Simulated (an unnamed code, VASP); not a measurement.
Si in VASP and in the unnamed code

```
Si
1.0
     4.28667    2.47491    1.78460
    -4.28667    2.47491    1.78460
     0.00000   -4.94982    1.78460
Si
8
Direct
  0.02304 0.72141 0.52544
  0.97696 0.27859 0.47456
  0.71556 0.71556 0.71556
  0.27859 0.47456 0.97696
  0.47456 0.97696 0.27859
  0.72141 0.52544 0.02304
  0.28444 0.28444 0.28444
  0.52544 0.02304 0.72141
```

Change from the starting cell: strain -0.080 along x and y, -0.040 along z, atoms carried along.

Alike in both runs: task single point; functional LDA; k mesh 12 × 12 × 12; occupations gaussian, width 0.15 eV; no spin polarisation.

|  | VASP | unnamed code |
| --- | --- | --- |
| version | VASP 6.6.1 | unnamed code |
| potentials or method | VASP PAW LDA potentials, release 64 (Si) | scalar-relativistic, plane waves, PAW |
| plane-wave cutoff (eV) | 520 | 420 |
| valence electrons in the cell | 32 | 32 |

The unnamed code gave:

```
gap on the k mesh at the Fermi level (eV)                     : none
pressure (GPa)                                                : 34.4
traceless stress, the component that is largest in VASP (GPa) : -8.67
rms of the force components (eV/Å)                            : 0.824
```

Problem. Which values does VASP return?

Solution. gap on the k mesh at the Fermi level (eV): none; pressure (GPa): 34.6; traceless stress, the component that is largest in VASP (GPa): -8.69; rms of the force components (eV/Å): 0.830.

LDA's correlation is that of Perdew and Zunger in VASP and of Perdew and Wang (1992) in the unnamed code. Atom by atom the forces differ by 0.006 eV/Å (rms over components). A gap of «none» marks a metal or a gap that the smearing closes. Both programs put the cell under a high pressure, so it lies far from rest at this level.

Cost of the runs:

- unnamed code: 9.5 s of wall time on 2 threads of a virtual AMD Turin (Zen 5), started by `dft run input.yaml --threads 2 --pin off --max-ram 5120MiB --backend cpu --events-out ev --progress --plain --runs-dir out`.

Each time is that of a single run on a shared host, so it is rough. A time includes anything else that the run computed. The unnamed code was a development build. These times show the scale of the cost.
